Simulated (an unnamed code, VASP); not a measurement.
One calculation of NiO, two programs

```
CELL_PARAMETERS angstrom
-2.13379 -2.13379 4.26758
-4.26758 -2.13379 2.13379
-2.13379 -4.26758 2.13379
ATOMIC_POSITIONS crystal
Ni 0.00000 0.00000 0.00000
Ni 0.50000 0.50000 0.50000
O 0.25000 0.25000 0.25000
O 0.75000 0.75000 0.75000
```

Alike in both runs: task single point; functional PBE; k mesh 10 × 10 × 10; occupations gaussian, width 0.05 eV; collinear spin; Hubbard terms Ni d U = 6.2 eV.

|  | VASP | unnamed code |
| --- | --- | --- |
| version | VASP 6.6.1 | unnamed code |
| potentials or method | VASP PAW PBE potentials, release 64 (Ni, O) | scalar-relativistic, plane waves, PAW |
| plane-wave cutoff (eV) | 520 | 420 |
| valence electrons in the cell | 32 | 48 |

The unnamed code gave:

| Item | Value |
| --- | --- |
| gap on the k mesh at the Fermi level (eV) | 2.69 |
| least direct gap on the mesh (eV) | 3.44 |
| pressure (GPa) | -2.1 |
| net moment per atom (μB) | 0.00 |
| size of the moment on the site where the two differ most (μB) | 1.69 |

Task: What did VASP give for the same quantities?

Result: gap on the k mesh at the Fermi level (eV): 2.95; least direct gap on the mesh (eV): 3.60; pressure (GPa): -9.7; net moment per atom (μB): 0.00; size of the moment on the site where the two differ most (μB): 1.76.

Site moments also hang on the region over which each program counts them. The programs project onto different local orbitals, so the same U acts differently, and such runs can settle in different states. VASP's potentials hold 32 valence electrons a cell and the unnamed code's 48, so a difference there can come from the potentials and not from the codes. The unnamed code's warnings: stability check not made.

Cost of the runs:

- unnamed code: 4.5 s of wall time on 4 threads of an Arm Neoverse V1, started by `dft run input.yaml --threads 4 --pin off --max-ram 10240MiB --backend cpu --events-out ev --progress --plain --runs-dir out`.

Each run was timed once on a host shared with other jobs, which can slow it. A run may also have computed things that aren't shown. The unnamed code was a development build.
